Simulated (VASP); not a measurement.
Here is a VASP 6.6.1 calculation.

The input INCAR:

```
SYSTEM = HC10
PREC = Accurate ; ENCUT = 520
EDIFF = 1E-7 ; ISMEAR = 0
SIGMA = 0.1 ; LREAL = Auto
LASPH = .True. ; NELM = 100
ALGO = Normal ; ISIF = 2
LWAVE = .False. ; LCHARG = .True.
LDIPOL = .True. ; IDIPOL = 3
DIPOL = 0.5 0.5 0.297 ; GGA = PE
LELF = .True. ; LVHAR = .True.
LVACPOTAV = .True. ; NBANDS = 58
```

Contents of KPOINTS:

```
Automatic mesh
0
Gamma
  4 3 1
  0 0 0
```

The input POSCAR:

```
HC10
1.0
    8.5436715410      0.0000000000      0.0000000000
   -2.1359178852      8.6110540228      0.0000000000
    0.0000000000      0.0000000000     22.7788015587
C H
20 2
Direct
    0.0782061927      0.9794914374      0.1756018634
    0.5782061927      0.9794914374      0.1756018634
    0.4115395260      0.9794914374      0.1756018634
    0.9115395260      0.9794914374      0.1756018634
    0.3230790520      0.9589828748      0.2291807119
    0.8230790520      0.9589828748      0.2291807119
    0.1564123854      0.9589828748      0.2291807119
    0.6564123854      0.9589828748      0.2291807119
    0.0669021191      0.9383827998      0.2826780623
    0.5669021191      0.9383827998      0.2826780623
    0.4022889535      0.9383826011      0.2826780666
    0.9022889535      0.9383826011      0.2826780666
    0.3111130358      0.9176686260      0.3364248459
    0.8111130358      0.9176686260      0.3364248459
    0.1477209834      0.9176686383      0.3364247639
    0.6477209834      0.9176686383      0.3364247639
    0.0473696299      0.8987954532      0.3853929922
    0.5473696299      0.8987954532      0.3853929922
    0.4020260968      0.8987947219      0.3853934781
    0.9020260968      0.8987947219      0.3853934781
    0.2300247762      0.2321282990      0.4472926491
    0.3375897728      0.2321282990      0.4472926491
```

Potentials or basis: VASP PAW PBE potentials, release 64 (C, H).

Launch:

```bash
$ cat potpaw_PBE.64/C/POTCAR potpaw_PBE.64/H/POTCAR > POTCAR
$ mpirun -np 1 vasp_std > vasp.out
```

**Question.** Estimate the largest force.

**Answer.** 6.912 eV/Å.

**Question.** Predict the band gap on the k mesh.

**Answer.** 0.26 eV (least direct gap 0.36 eV).

Forces in eV/Å, atoms in the order of the input:
```
C   -6.819 -0.158  1.122
C   -6.818 -0.160  1.122
C    6.818 -0.160  1.123
C    6.818 -0.162  1.123
C   -0.451  0.165 -1.157
C   -0.449  0.166 -1.158
C    0.457  0.164 -1.158
C    0.455  0.165 -1.159
C   -0.012  0.003 -0.011
C   -0.012  0.003 -0.014
C    0.020  0.007 -0.014
C    0.018  0.007 -0.016
C   -0.101 -0.010  0.018
C   -0.086 -0.010  0.013
C    0.089 -0.005  0.019
C    0.078 -0.003  0.013
C   -0.017 -0.005  0.018
C   -0.008 -0.003  0.041
C    0.009 -0.003  0.031
C    0.005 -0.006  0.048
H    3.529  0.000 -0.001
H   -3.522  0.004  0.000
```

The PBE single point behind this (22 atoms in its input) took 39 min (wall time) on one MPI rank of Intel Xeon (Emerald Rapids). The host was shared with other jobs.
